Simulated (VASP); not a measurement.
A run of VASP 6.6.1 is set up as follows.

File INCAR:

```
ALGO     = Normal         # electronic algorithm
EDIFF    = 1E-6           # SCF threshold, eV
ENCUT    = 500            # plane-wave cutoff, eV
GGA      = PE             # functional
GGA_COMPAT= False        
ISIF     = 2              # what is computed and relaxed
ISMEAR   = 0              # smearing method
IVDW     = 13             # dispersion correction
LASPH    = True           # aspherical terms in the spheres
LCHARG   = False          # write CHGCAR
LREAL    = False          # projectors in reciprocal space
LWAVE    = False          # write WAVECAR
NBANDS   = 28             # bands
NELM     = 120            # most SCF steps
PREC     = Accurate       # precision mode
SIGMA    = 0.1            # smearing width, eV
```

File KPOINTS:

```
k-points
0
Gamma
  12 12 12
```

POSCAR

```
NaSnS3
1.0
    5.0737331789      0.0000000000      0.0000000000
    0.0000000000      5.0737331789      0.0000000000
    0.0000000000      0.0000000000      5.0737331789
Na Sn S
1 1 3
Direct
    0.0000000000      0.0000000000      0.0000000000
    0.5000000000      0.5000000000      0.5000000000
    0.0000000000      0.5000000000      0.5000000000
    0.5000000000      0.0000000000      0.5000000000
    0.5000000000      0.5000000000      0.0000000000
```

Potentials or basis: VASP PAW PBE potentials, release 64 (Na_pv, Sn_d, S).

The run is started by

```console
$ cat potpaw_PBE.64/Na_pv/POTCAR potpaw_PBE.64/Sn_d/POTCAR potpaw_PBE.64/S/POTCAR > POTCAR
$ mpirun -np 1 vasp_std > vasp.out
```

What does it give for the dispersion energy per atom?

-0.252 eV.

Predict the pressure.

-1.5 GPa.

What does it give for the band gap on the k mesh?

Zero (an odd number of electrons rules out a gap without spin polarisation).

Caveat: spin-orbit coupling is left out, which moves the levels of the heavy elements; an odd number of electrons without spin polarisation forces a metal; a magnetic or distorted state may lie lower.

The PBE+D4 single point behind this (5 atoms in its input) took 7.3 min of wall time on one MPI rank of Intel Xeon 8259CL. The host was shared with other jobs, which can slow a run.
